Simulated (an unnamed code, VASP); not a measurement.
## TiB2: VASP beside the unnamed code

```
Ti B
1.0
     3.02593    0.00000    0.00000
    -1.51296    2.62053    0.00000
     0.00000    0.00000    3.22877
Ti B
1 2
Direct
  0.00000 0.00000 0.00000
  0.33333 0.66667 0.50000
  0.66667 0.33333 0.50000
```

Alike in both runs: task relaxation of cell and atoms; functional LDA; k mesh 9 × 9 × 6; occupations gaussian, width 0.1 eV; no spin polarisation.

|  | VASP | unnamed code |
| --- | --- | --- |
| version | VASP 6.6.1 | unnamed code |
| potentials or method | VASP PAW LDA potentials, release 64 (Ti_sv, B), cutoff 600 eV | scalar-relativistic, plane waves, PAW |
| valence electrons in the cell | 18 | 18 |

```tsv
	VASP	unnamed code	unnamed code less VASP
gap on the k mesh at the Fermi level, each at its own relaxed structure (eV)	none	none	-
relaxed volume (Å³/atom)	8.19	8.18	-0.017
relaxed cell length with the largest relative difference (Å)	3.160	3.157	-0.0027
```

LDA's correlation is that of Perdew and Zunger in VASP and of Perdew and Wang (1992) in the unnamed code. A gap of «none» marks a metal or a gap that the smearing closes.

Cost of the runs:

|  | VASP | unnamed code |
| --- | --- | --- |
| wall time | not given | 1.3 s |
| run on | 1 core | 4 threads |
| processor | Intel Xeon Platinum 8559C (Emerald Rapids) | Intel Xeon 6975P-C (Granite Rapids) |
| launch command | `mpirun -np 1 vasp_std > vasp.out` | `dft run input.yaml --threads 4 --pin off --max-ram 10240MiB --backend cpu --events-out ev --progress --plain --runs-dir out` |

Each time is that of a single run on a shared host, so it is rough. The unnamed code's time covers its whole relaxation, of 5 steps. The unnamed code was a development build.
